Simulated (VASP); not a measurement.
# WS2 (P6_3/mmc) in VASP: relaxation of cell and atoms with PBE

Aim: the relaxation of cell and atoms of WS2 with PBE.

Program: VASP 6.6.1. These are calculated values, not measurements. Logs are shortened: lines on timing, memory, paths and dates and some standing lists are left out, and cuts for length are marked.

### Step 1. The cell of the first run

The structure is hexagonal, space group P6_3/mmc (No. 194). Conventional cell: a = 3.153 Å, b = 3.153 Å, c = 14.282 Å, α = 90.00°, β = 90.00°, γ = 120.00°. Within 3.2 Å of W (site symmetry -6m2) lie 6 S at 2.42 Å and 6 W at 3.15 Å. S (site symmetry 3m) has 3 W at 2.42 Å and 7 S at 3.15 to 3.19 Å within 3.2 Å.

### Step 2. Relaxation of cell and atoms, PBE

File INCAR:

```
SYSTEM = WS2
  ALGO = Normal
  EDIFF = 1E-7
  EDIFFG = -0.01
  ENCUT = 600
  GGA = PE
  IBRION = 2
  ISIF = 3
  ISMEAR = 0
  LASPH = .True.
  LCHARG = .False.
  LREAL = .False.
  LWAVE = .False.
  NELM = 80
  NSW = 80
  PREC = Accurate
  SIGMA = 0.02
```

File KPOINTS:

```
k-points
0
Gamma
  12 12 2
  0 0 0
```

File POSCAR:

```
WS2
1.0
    3.1528147155      0.0000000000      0.0000000000
   -1.5764073577      2.7304176370      0.0000000000
    0.0000000000      0.0000000000     14.2820145019
W S
2 4
Direct
    0.6666666667      0.3333333333      0.7500000000
    0.3333333333      0.6666666667      0.2500000000
    0.3333333333      0.6666666667      0.8615431190
    0.6666666667      0.3333333333      0.3615431190
    0.3333333333      0.6666666667      0.6384568810
    0.6666666667      0.3333333333      0.1384568810
```

Potentials or basis: VASP PAW PBE potentials, release 64 (W_sv, S).

Launch:

```sh
$ cat potpaw_PBE.64/W_sv/POTCAR potpaw_PBE.64/S/POTCAR > POTCAR
$ mpirun -np 1 vasp_std > vasp.out
```

OUTCAR:

```text
SYSTEM = WS2
   EDIFF = 1E-7
   EDIFFG = -0.01
   ENCUT = 600
   GGA = PE
   IBRION = 2
   ISIF = 3
   ISMEAR = 0
   LASPH = .True.
   LREAL = .False.
   NELM = 80
   NSW = 80
   PREC = Accurate

 ion  position               nearest neighbor table
   1  0.667  0.333  0.750-   3 2.42   5 2.42   3 2.42   5 2.42   3 2.42   5 2.42
   2  0.333  0.667  0.250-   4 2.42   6 2.42   4 2.42   6 2.42   4 2.42   6 2.42
   3  0.333  0.667  0.862-   1 2.42   1 2.42   1 2.42
   4  0.667  0.333  0.362-   2 2.42   2 2.42   2 2.42
   5  0.333  0.667  0.638-   1 2.42   1 2.42   1 2.42
   6  0.667  0.333  0.138-   2 2.42   2 2.42   2 2.42

  LATTYP: Found a hexagonal cell.
 ALAT       =     3.1528147155
 C/A-ratio  =     4.5299250957

  Lattice vectors:

 A1 = (   3.1528147155,   0.0000000000,   0.0000000000)
 A2 = (  -1.5764073577,   2.7304176370,   0.0000000000)
 A3 = (   0.0000000000,   0.0000000000,  14.2820145019)

Analysis of symmetry for initial positions (statically):
=====================================================================
 Subroutine PRICEL returns:
 Original cell was already a primitive cell.

 Routine SETGRP: Setting up the symmetry group for a
 hexagonal supercell.

 Subroutine GETGRP returns: Found 24 space group operations
 (whereof 12 operations were pure point group operations)
 out of a pool of 24 trial point group operations.

The static configuration has the point symmetry D_3d.
 The point group associated with its full space group is D_6h.

Analysis of symmetry for dynamics (positions and initial velocities):
=====================================================================
 Subroutine PRICEL returns:
 Original cell was already a primitive cell.

 Routine SETGRP: Setting up the symmetry group for a
 hexagonal supercell.

 Subroutine GETGRP returns: Found 24 space group operations
 (whereof 12 operations were pure point group operations)
 out of a pool of 24 trial point group operations.

The dynamic configuration has the point symmetry D_3d.
 The point group associated with its full space group is D_6h.

 Subroutine INISYM returns: Found 24 space group operations
 (whereof 12 operations are pure point group operations),
 and found     1 'primitive' translations

----------------------------------------------------------------------------------------

                                     Primitive cell

  volume of cell :     122.9467

  direct lattice vectors                    reciprocal lattice vectors
     3.152814715  0.000000000  0.000000000     0.317176901  0.183122169  0.000000000
[... 106 lines left out ...]
   NUPDOWN=      -1.0000    fix difference up-down
   EMIN   =  10.00;   EMAX   =-10.00  energy-range for DOS
   EFERMI =   0.00;   METHOD = LEGACY
   ISMEAR =     0;   SIGMA  =   0.02  broadening in eV -4-tet -1-fermi 0-gaus
   EFERMI_NEDOS =   21; number of points for ismear=-14 and -15
   IALGO  =     38    algorithm
   IMIX   =      4    mixing-type and parameters
     AMIX     =   0.40;   BMIX     =  1.00
     AMIX_MAG =   1.60;   BMIX_MAG =  1.00
  volume/ion in A,a.u.               =      20.49       138.28
  Fermi-wavevector in a.u.,A,eV,Ry     =   1.228863  2.322215 20.546230  1.510105
  Thomas-Fermi vector in A             =   2.363773
   LORBIT       =      0    0 simple, 1 ext, 2 COOP (PROOUT), +10 PAW based schemes
   GGA     = PE    functional components
   LHFCALC =     F    Hartree Fock is set to
   AEXX    =    0.0000 exact exchange contribution
   IVDW    =     0    specifies the selected vdW correction
   LEPSILON=     F    determine dielectric tensor
   LRPA    =     F    only Hartree local field effects (RPA)
 conjugate gradient relaxation of ions
 non-spin polarized calculation
 Gauss-broadening in eV      SIGMA  =   0.02
  energy-cutoff  :      600.00
  volume of cell :      122.95
 maximum number of plane-waves:      4126
 NGX is ok and might be reduce to    28
   NGX = 13   NGY = 13   NGZ = 57

--------------------------------------- Ionic step        1  -------------------------------------------

 number of electron      51.9999995 magnetization

 Free energy of the ion-electron system (eV)
  ---------------------------------------------------
  ext. energy  EPLUGINS =         0.00000000
  ---------------------------------------------------
  free energy    TOTEN  =       -47.33601336 eV

  energy without entropy =      -47.33601336  energy(sigma->0) =      -47.33601336

------------------------ aborting loop because EDIFF is reached ----------------------------------------

  FORCE on cell =-STRESS in cart. coord.  units (eV):
  Direction    XX          YY          ZZ          XY          YZ          ZX
  --------------------------------------------------------------------------------------
  -------------------------------------------------------------------------------------
  Total        1.7738430      1.7738430     -1.1003398      0.0000000      0.0000000      0.0000000
  in kB       23.1157915     23.1157915    -14.3390505      0.0000000      0.0000000      0.0000000
  external PRESSURE =      10.6308442 kB  Pullay stress =       0.0000000 kB
[... 147 lines left out ...]
--------------------------------------- Ionic step        5  -------------------------------------------

 number of electron      52.0000000 magnetization

 Free energy of the ion-electron system (eV)
  ---------------------------------------------------
  ext. energy  EPLUGINS =         0.00000000
  ---------------------------------------------------
  free energy    TOTEN  =       -47.36329605 eV

  energy without entropy =      -47.36329605  energy(sigma->0) =      -47.36329605

 E-fermi :   5.3810     XC(G=0):  -9.8468

 val. band max:        5.2755598822   @ k =   0.0000   0.0000   0.0000
 cond. band min:       6.8306907396   @ k =   0.3333   0.3333   0.0000
 fundamental gap:      1.5551308574
 Fermi energy:         5.3809898281

 k-point     1 :       0.0000    0.0000    0.0000
  band No.  band energies     occupation
      1     -69.0245      2.00000
      2     -69.0244      2.00000
      3     -33.2524      2.00000
      4     -33.2524      2.00000
      5     -33.1084      2.00000
      6     -33.1084      2.00000
[... 805 lines left out ...]
     30       7.5891      0.00000
     31       8.6872      0.00000

 [... further k-points ...]

------------------------ aborting loop because EDIFF is reached ----------------------------------------

  FORCE on cell =-STRESS in cart. coord.  units (eV):
  Direction    XX          YY          ZZ          XY          YZ          ZX
  --------------------------------------------------------------------------------------
  -------------------------------------------------------------------------------------
  Total        0.0032179      0.0032179      0.0408239      0.0000000     -0.0000000      0.0000000
  in kB        0.0413616      0.0413616      0.5247306      0.0000000     -0.0000000      0.0000000
  external PRESSURE =       0.2024846 kB  Pullay stress =       0.0000000 kB
[... 21 lines left out ...]
  FREE ENERGIE OF THE ION-ELECTRON SYSTEM (eV)
  ---------------------------------------------------
  free  energy   TOTEN  =       -47.3632960487 eV

  energy  without entropy=      -47.3632960487  energy(sigma->0) =      -47.36329605

 reached required accuracy - stopping structural energy minimisation
```

Wall time 14 min (1 thread of Intel Xeon Platinum 8259CL at 2.50GHz (Skylake/Cascade Lake), shared host); peak memory 0.39 GiB.

Results:

* Free energy: -47.3633 eV
* Relaxed volume: 20.77 Å³/atom
* Relaxed cell: a = 3.188 Å, b = 3.188 Å, c = 14.163 Å, α = 90.00°, β = 90.00°, γ = 120.00°
* Space group after relaxing (to 0.1 Å): P6_3/mmc (No. 194)
* Energy gained by relaxing: 4.5 meV/atom
* Ionic steps: 5
* Pressure after relaxing: 0.0 GPa
* Largest force after relaxing: 0.008 eV/Å
* Band gap on the k mesh: 1.56 eV (least direct gap 1.79 eV)

Forces on the atoms (eV/Å):
```
W    0.000  0.000  0.000
W    0.000  0.000  0.000
S    0.000  0.000 -0.008
S    0.000  0.000 -0.008
S    0.000  0.000  0.008
S    0.000  0.000  0.008
```

Step by step:
| step | energy change (eV) | largest force (eV/Å) | pressure (GPa) | volume (Å³) |
| --- | --- | --- | --- | --- |
| 1 | 0.0000 | 0.1866 | 1.06 | 122.95 |
| 2 | -0.0252 | 0.0508 | -0.69 | 125.36 |
| 3 | -0.0267 | 0.0785 | -0.37 | 124.89 |
| 4 | -0.0251 | 0.1338 | 0.80 | 124.18 |
| 5 | -0.0273 | 0.0079 | 0.02 | 124.65 |

Final structure:
```cif
data_structure
_symmetry_space_group_name_H-M 'P 1'
_symmetry_Int_Tables_number 1
_cell_length_a 3.1878
_cell_length_b 3.1878
_cell_length_c 14.1634
_cell_angle_alpha 90.000
_cell_angle_beta 90.000
_cell_angle_gamma 120.000
_cell_volume 124.65
loop_
_atom_site_label
_atom_site_type_symbol
_atom_site_fract_x
_atom_site_fract_y
_atom_site_fract_z
_atom_site_occupancy
W1 W 0.66667 0.33333 0.75000 1
W2 W 0.33333 0.66667 0.25000 1
S1 S 0.33333 0.66667 0.86094 1
S2 S 0.66667 0.33333 0.36094 1
S3 S 0.33333 0.66667 0.63906 1
S4 S 0.66667 0.33333 0.13906 1
```

Caveat: spin-orbit coupling is left out, which moves the levels of the heavy elements; this functional lacks dispersion, which binds the layers, so the pressure and a relaxed spacing across them are unreliable.
